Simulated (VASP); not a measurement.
Here is a VASP 6.6.1 calculation.

File POSCAR:

```
Ge
1.0
    0.0000000000      2.8800000000      2.8800000000
    2.8800000000      0.0000000000      2.8800000000
    2.8800000000      2.8800000000      0.0000000000
Ge
2
Direct
    0.0000000000      0.0000000000      0.0000000000
    0.2500000000      0.2500000000      0.2500000000
```

Contents of INCAR.step1:

```
SYSTEM = Ge
PREC = Accurate
ENCUT = 520
EDIFF = 1E-5
ISMEAR = -1
SIGMA = 0.02
LREAL = .False.
LASPH = .True.
NELM = 80
ALGO = Normal
ISIF = 2
LWAVE = .True.
LCHARG = .False.
NBANDS = 21
GGA = PE
KPAR = 2
```

Contents of INCAR.step2:

```
SYSTEM = Ge
PREC = Accurate
ENCUT = 520
EDIFF = 1E-6
ISMEAR = -1
SIGMA = 0.02
LREAL = .False.
LASPH = .True.
NELM = 80
ALGO = Normal
ISIF = 2
LWAVE = .False.
LCHARG = .False.
GGA = PE
LHFCALC = .True.
HFSCREEN = 0.2079
PRECFOCK = Normal
NBANDS = 21
ISTART = 1
KPAR = 2
```

KPOINTS

```
regular mesh
0
Gamma
  6 6 6
  0 0 0
```

Potentials or basis: VASP PAW PBE potentials, release 64 (Ge_d).

Command:

```sh
$ cat potpaw_PBE.64/Ge_d/POTCAR > POTCAR
$ cp INCAR.step1 INCAR
$ mpirun -np 2 vasp_std > vasp.out
$ cp INCAR.step2 INCAR
$ mpirun -np 2 vasp_std > vasp.out
```

Q: What does it give for the pressure?

A: -2.7 GPa.

Q: Estimate the band gap on the k mesh.

A: 0.33 eV.

Caveat: the PAW data sets were made with another functional, which shifts forces and pressure a little. A k mesh can miss the band edges.

Run time: the HSE06 single point behind this (2 atoms in its input) took 29 min of wall time on 2 MPI ranks of Intel Xeon Platinum 8488C (Sapphire Rapids). The host was shared with other jobs.
